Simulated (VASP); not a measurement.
# Zr3S (P6_322) in VASP: single point with PBEsol

Aim: the single point of Zr3S with PBEsol.

All numbers are computed with VASP 6.6.1; they aren't measurements. Logs are shortened: lines on timing, memory, paths and dates and some standing lists are left out, and cuts for length are marked.

## 1. The cell of the first run

Symmetry: P6_322, No. 182, hexagonal system. The conventional cell has a = 5.841 Å, b = 5.841 Å, c = 5.705 Å, α = 90.00°, β = 90.00°, γ = 120.00°. Zr (site symmetry 2) has 2 S at 2.45 Å and 12 Zr at 3.23 to 3.55 Å within 3.6 Å. S (site symmetry 32) has 6 Zr at 2.45 Å within 3.2 Å.

## 2. Single point, PBEsol

Input file INCAR:

```
ALGO     = Normal         # electronic algorithm
EDIFF    = 1E-6           # SCF threshold, eV
ENCUT    = 520            # plane-wave cutoff, eV
GGA      = PS             # functional
ISIF     = 2              # what is computed and relaxed
ISMEAR   = 0              # smearing method
LASPH    = True           # aspherical terms in the spheres
LCHARG   = False          # write CHGCAR
LREAL    = False          # projectors in reciprocal space
LWAVE    = False          # write WAVECAR
NBANDS   = 52             # bands
NELM     = 60             # most SCF steps
PREC     = Accurate       # precision mode
SIGMA    = 0.1            # smearing width, eV
```

Input file KPOINTS:

```
k-points
0
Gamma
  6 6 6
```

Input file POSCAR:

```
Zr3S
1.0
    5.8405846643      0.0000000000      0.0000000000
   -2.9202923322      5.0580946922      0.0000000000
    0.0000000000      0.0000000000      5.7047756587
Zr S
6 2
Direct
    0.3188691590      0.0000000000      0.0000000000
    0.3188691590      0.3188691590      0.5000000000
    0.0000000000      0.3188691590      0.0000000000
    0.6811308410      0.0000000000      0.5000000000
    0.6811308410      0.6811308410      0.0000000000
    0.0000000000      0.6811308410      0.5000000000
    0.3333333333      0.6666666667      0.2500000000
    0.6666666667      0.3333333333      0.7500000000
```

Potentials or basis: VASP PAW PBE potentials, release 64 (Zr_sv, S).

Command:

```console
$ cat potpaw_PBE.64/Zr_sv/POTCAR potpaw_PBE.64/S/POTCAR > POTCAR
$ mpirun -np 1 vasp_std > vasp.out
```

OUTCAR:

```text
EDIFF = 1E-6
   ENCUT = 520
   GGA = PS
   ISIF = 2
   ISMEAR = 0
   LASPH = True
   LREAL = False
   NELM = 60
   PREC = Accurate

 ion  position               nearest neighbor table
   1  0.319  0.000  0.000-   7 2.45   8 2.45   5 3.23   3 3.23   6 3.41   6 3.41   2 3.41   2 3.41
                             5 3.45   3 3.45   3 3.45   5 3.45   4 3.55   4 3.55
   2  0.319  0.319  0.500-   7 2.45   8 2.45   6 3.23   4 3.23   1 3.41   1 3.41   3 3.41   3 3.41
                             4 3.45   6 3.45   6 3.45   4 3.45   5 3.55   5 3.55
   3  0.000  0.319  0.000-   8 2.45   7 2.45   5 3.23   1 3.23   4 3.41   4 3.41   2 3.41   2 3.41
                             1 3.45   5 3.45   1 3.45   5 3.45   6 3.55   6 3.55
   4  0.681  0.000  0.500-   8 2.45   7 2.45   2 3.23   6 3.23   3 3.41   3 3.41   5 3.41   5 3.41
                             2 3.45   6 3.45   6 3.45   2 3.45   1 3.55   1 3.55
   5  0.681  0.681  0.000-   8 2.45   7 2.45   3 3.23   1 3.23   4 3.41   4 3.41   6 3.41   6 3.41
                             1 3.45   3 3.45   3 3.45   1 3.45   2 3.55   2 3.55
   6  0.000  0.681  0.500-   7 2.45   8 2.45   2 3.23   4 3.23   1 3.41   1 3.41   5 3.41   5 3.41
                             4 3.45   2 3.45   4 3.45   2 3.45   3 3.55   3 3.55
   7  0.333  0.667  0.250-   1 2.45   6 2.45   3 2.45   4 2.45   2 2.45   5 2.45
   8  0.667  0.333  0.750-   4 2.45   3 2.45   6 2.45   1 2.45   5 2.45   2 2.45

  LATTYP: Found a hexagonal cell.
 ALAT       =     5.8405846643
 C/A-ratio  =     0.9767473612

  Lattice vectors:

 A1 = (   5.8405846643,   0.0000000000,   0.0000000000)
 A2 = (  -2.9202923322,   5.0580946922,   0.0000000000)
 A3 = (   0.0000000000,   0.0000000000,   5.7047756587)

Analysis of symmetry for initial positions (statically):
=====================================================================
 Subroutine PRICEL returns:
 Original cell was already a primitive cell.

 Routine SETGRP: Setting up the symmetry group for a
 hexagonal supercell.

 Subroutine GETGRP returns: Found 12 space group operations
 (whereof  6 operations were pure point group operations)
 out of a pool of 24 trial point group operations.

The static configuration has the point symmetry D_3 .
 The point group associated with its full space group is D_6 .

Analysis of symmetry for dynamics (positions and initial velocities):
=====================================================================
 Subroutine PRICEL returns:
 Original cell was already a primitive cell.

 Routine SETGRP: Setting up the symmetry group for a
 hexagonal supercell.

 Subroutine GETGRP returns: Found 12 space group operations
 (whereof  6 operations were pure point group operations)
[... 125 lines left out ...]
   PSTRESS=    0.0 pullay stress
   NELECT =      84.0000    total number of electrons
   NUPDOWN=      -1.0000    fix difference up-down
   EMIN   =  10.00;   EMAX   =-10.00  energy-range for DOS
   EFERMI =   0.00;   METHOD = LEGACY
   ISMEAR =     0;   SIGMA  =   0.10  broadening in eV -4-tet -1-fermi 0-gaus
   EFERMI_NEDOS =   21; number of points for ismear=-14 and -15
   IALGO  =     38    algorithm
   IMIX   =      4    mixing-type and parameters
     AMIX     =   0.40;   BMIX     =  1.00
     AMIX_MAG =   1.60;   BMIX_MAG =  1.00
  volume/ion in A,a.u.               =      21.07       142.16
  Fermi-wavevector in a.u.,A,eV,Ry     =   1.297998  2.452860 22.923074  1.684798
  Thomas-Fermi vector in A             =   2.429354
   LORBIT       =      0    0 simple, 1 ext, 2 COOP (PROOUT), +10 PAW based schemes
   GGA     = PS    functional components
   LHFCALC =     F    Hartree Fock is set to
   AEXX    =    0.0000 exact exchange contribution
   IVDW    =     0    specifies the selected vdW correction
   LEPSILON=     F    determine dielectric tensor
   LRPA    =     F    only Hartree local field effects (RPA)
 non-spin polarized calculation
 Gauss-broadening in eV      SIGMA  =   0.10
  energy-cutoff  :      520.00
  volume of cell :      168.53
 maximum number of plane-waves:      4554
 NGX is ok and might be reduce to    48
   NGX = 21   NGY = 21   NGZ = 21

 number of electron      83.9999994 magnetization

 Free energy of the ion-electron system (eV)
  ---------------------------------------------------
  ext. energy  EPLUGINS =         0.00000000
  ---------------------------------------------------
  free energy    TOTEN  =       -69.88790704 eV

  energy without entropy =      -69.87184129  energy(sigma->0) =      -69.87987416

 E-fermi :   8.8015     XC(G=0): -11.1838

 val. band max:        8.7847534208   @ k =   0.1667   0.0000   0.0000
 cond. band min:       8.8367138320   @ k =   0.3333   0.0000   0.3333
 fundamental gap:      0.0519604112
 Fermi energy:         8.8015171762

 k-point     1 :       0.0000    0.0000    0.0000
  band No.  band energies     occupation
      1     -39.9136      2.00000
      2     -39.8509      2.00000
      3     -39.8219      2.00000
      4     -39.8219      2.00000
      5     -39.8138      2.00000
      6     -39.8138      2.00000
[... 1309 lines left out ...]
     51      11.2098      0.00000
     52      11.2099      0.00000

 [... further k-points ...]

------------------------ aborting loop because EDIFF is reached ----------------------------------------

  FORCE on cell =-STRESS in cart. coord.  units (eV):
  Direction    XX          YY          ZZ          XY          YZ          ZX
  --------------------------------------------------------------------------------------
  -------------------------------------------------------------------------------------
  Total        0.1757943      0.1757943      0.1531621     -0.0000000      0.0000000      0.0000000
  in kB        1.6712196      1.6712196      1.4560630     -0.0000000      0.0000000      0.0000000
  external PRESSURE =       1.5995007 kB  Pullay stress =       0.0000000 kB

 VOLUME and BASIS-vectors are now :
 -----------------------------------------------------------------------------
  energy-cutoff  :      520.00
  volume of cell :      168.53
      direct lattice vectors                 reciprocal lattice vectors
     5.840584664  0.000000000  0.000000000     0.171215736  0.098851451  0.000000000
    -2.920292332  5.058094692  0.000000000     0.000000000  0.197702902  0.000000000
     0.000000000  0.000000000  5.704775659     0.000000000  0.000000000  0.175291731

 POSITION                                       TOTAL-FORCE (eV/Angst)
 -----------------------------------------------------------------------------------
      1.86238      0.00000      0.00000        -0.014072      0.000000      0.000000
      0.93119      1.61287      2.85239        -0.007036     -0.012186      0.000000
     -0.93119      1.61287      0.00000         0.007036     -0.012186      0.000000
      3.97820      0.00000      2.85239         0.014072      0.000000      0.000000
      1.98910      3.44522      0.00000         0.007036      0.012186      0.000000
     -1.98910      3.44522      2.85239        -0.007036      0.012186      0.000000
     -0.00000      3.37206      1.42619        -0.000000      0.000000     -0.000000
      2.92029      1.68603      4.27858        -0.000000      0.000000     -0.000000
 -----------------------------------------------------------------------------------
    total drift:                               -0.000001      0.000000     -0.000000

  FREE ENERGIE OF THE ION-ELECTRON SYSTEM (eV)
  ---------------------------------------------------
  free  energy   TOTEN  =       -69.8879070364 eV

  energy  without entropy=      -69.8718412872  energy(sigma->0) =      -69.87987416
```

stdout:

```text
POSCAR found type information on POSCAR ZrS
 POSCAR found :  2 types and       8 ions
 scaLAPACK will be used
 -----------------------------------------------------------------------------
|                                                                             |
|                                                                             |
|     You enforced a specific xc type in the INCAR file but a different       |
|     I HOPE YOU KNOW WHAT YOU ARE DOING!                                     |
|                                                                             |
 -----------------------------------------------------------------------------

 LDA part: xc-table for (Slater+PW92), standard interpolation
 POSCAR, INCAR and KPOINTS ok, starting setup
 FFT: planning ... GRIDC
 FFT: planning ... GRID_SOFT
 FFT: planning ... GRID
 WAVECAR not read
 entering main loop
```

Run time: 2.8 min. Hardware: 1 thread of Intel Xeon Platinum 8488C (Sapphire Rapids), shared host; peak memory 0.39 GiB.

What came out:

* Free energy: -69.8879 eV
* Pressure: 0.2 GPa
* Largest force: 0.014 eV/Å
* Band gap on the k mesh: zero (bands 42 and 43 overlap by 0.03 eV)

Forces on the atoms (eV/Å):
```
Zr  -0.014  0.000  0.000
Zr  -0.007 -0.012  0.000
Zr   0.007 -0.012  0.000
Zr   0.014  0.000  0.000
Zr   0.007  0.012  0.000
Zr  -0.007  0.012  0.000
S    0.000  0.000  0.000
S    0.000  0.000  0.000
```

Levels at points of the mesh, in eV from the Fermi level:
| k point | band 38 | band 39 | band 40 | band 41 | band 42 | band 43 | band 44 | band 45 | band 46 | band 47 |
| --- | --- | --- | --- | --- | --- | --- | --- | --- | --- | --- |
| (0.00, 0.00, 0.00) | -0.76 | -0.76 | -0.47 | -0.44 | 0.06 | 0.57 | 0.57 | 0.65 | 0.65 | 1.46 |
| (0.50, 0.00, 0.00) | -1.05 | -0.88 | -0.86 | -0.73 | -0.15 | 0.44 | 0.54 | 0.82 | 1.41 | 1.49 |
| (0.00, 0.00, 0.50) | -0.72 | -0.67 | -0.67 | -0.49 | -0.49 | 0.23 | 0.23 | 0.50 | 0.50 | 1.46 |
| (0.50, 0.00, 0.50) | -1.15 | -1.02 | -1.02 | -0.36 | -0.36 | 0.31 | 0.31 | 1.27 | 1.27 | 1.35 |

Caveat: the PAW data sets were made with another functional, which shifts forces and pressure a little.

The gap in the log of VASP goes by the Fermi energy; the results here count the filled bands.